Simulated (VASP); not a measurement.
Here is a VASP 6.6.1 calculation.

The input INCAR:

```
SYSTEM = WS2
ALGO = Normal
DIPOL = 0.5 0.5 0.500
EDIFF = 1E-6
ENCUT = 400
GGA = PE
GGA_COMPAT = .False.
IDIPOL = 3
ISIF = 2
ISMEAR = 0
LASPH = .True.
LCHARG = .True.
LDIPOL = .True.
LELF = .True.
LREAL = .False.
LVACPOTAV = .True.
LVHAR = .True.
LWAVE = .False.
NBANDS = 20
NELM = 120
NELMDL = -8
PREC = Accurate
SIGMA = 0.01
```

KPOINTS

```
k-points
0
Gamma
  18 18 1
  0 0 0
```

The input POSCAR:

```
WS2
1.0
    3.1800000000      0.0000000000      0.0000000000
   -1.5900000000      2.7539607840      0.0000000000
    0.0000000000      0.0000000000     19.2726227360
S W
2 1
Direct
    0.3333333333      0.6666666667      0.4183395333
    0.3333333333      0.6666666667      0.5816604667
    0.6666666667      0.3333333333      0.5000000000
```

Potentials or basis: VASP PAW PBE potentials, release 64 (S, W_sv).

Launch:

```sh
$ cat potpaw_PBE.64/S/POTCAR potpaw_PBE.64/W_sv/POTCAR > POTCAR
$ mpirun -np 1 vasp_std > vasp.out
```

**Question.** Predict the largest force.

**Answer.** 0.004 eV/Å.

**Question.** Predict the band gap on the k mesh.

**Answer.** 1.84 eV, direct.

Forces in eV/Å, atoms in the order of the input:
```
S    0.000  0.000 -0.004
S    0.000  0.000  0.004
W    0.000  0.000  0.000
```

Caveat: spin-orbit coupling is left out, which moves the levels of the heavy elements.

The PBE single point behind this (3 atoms in its input) took 98 s of wall time on one MPI rank of AMD EPYC 9R45 (Zen 5). The host was shared, so the time is rough.
